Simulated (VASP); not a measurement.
The system is As.

```
CELL_PARAMETERS angstrom
1.84240 1.06371 3.44233
-1.84240 1.06371 3.44233
0.00000 -2.12742 3.44233
ATOMIC_POSITIONS crystal
As 0.77400 0.77400 0.77400
As 0.22600 0.22600 0.22600
```

| Property | Result |
| --- | --- |
| Program | VASP 6.6.1 |
| Task | relaxation of cell and atoms |
| Functional | LDA |
| Potentials or basis | VASP PAW LDA potentials, release 64 (As) |
| Cutoff | 600 eV |
| k mesh | 11 × 11 × 11 |
| Occupations | fermi-dirac, width 0.05 eV |
| Spin | no spin polarisation |

At the start: pressure 4.6 GPa; volume 20.24 Å³/atom.

Question: How do energy, volume and symmetry change on relaxing?

Answer: Over 13 steps the energy falls by 27.9 meV/atom and the volume is 20.43 Å³/atom (+0.9 %); space group R-3m (No. 166, to 0.1 Å) before and after.

Step by step:
| step | energy change (eV) | largest force (eV/Å) | pressure (GPa) | volume (Å³) |
| --- | --- | --- | --- | --- |
| 1 | 0.0000 | 0.8008 | 4.56 | 40.48 |
| 2 | -0.0116 | 0.3741 | -4.42 | 43.94 |
| 3 | -0.0422 | 0.1189 | -0.68 | 42.28 |
| 4 | -0.0422 | 0.1313 | -0.59 | 42.24 |
| 5 | -0.0471 | 0.1005 | -0.40 | 41.90 |
| 6 | -0.0549 | 0.0232 | 0.36 | 40.85 |
| 7 | -0.0551 | 0.0077 | 0.57 | 40.63 |
| 8 | -0.0547 | 0.0955 | -0.73 | 41.05 |
| 9 | -0.0557 | 0.0380 | 0.01 | 40.81 |
| 10 | -0.0558 | 0.0009 | 0.04 | 40.83 |
| 11 | -0.0558 | 0.0016 | 0.03 | 40.83 |
| 12 | -0.0558 | 0.0025 | 0.03 | 40.82 |
| 13 | -0.0558 | 0.0049 | -0.02 | 40.86 |

Final structure:
```yaml
crystal:
  lattice:
    - [1.88393, 1.08769, 3.32328]
    - [-1.88393, 1.08769, 3.32328]
    - [0.00000, -2.17538, 3.32328]
  atoms:
    - { symbol: As, position: [0.76908, 0.76908, 0.76908] }
    - { symbol: As, position: [0.23092, 0.23092, 0.23092] }
```

The LDA cell relaxation behind this (2 atoms in its input) took 87 s (wall time) on one MPI rank of Intel Xeon 6975P-C (Granite Rapids). The command was `mpirun -np 1 vasp_std > vasp.out`. The host was shared with other jobs, which can slow a run.
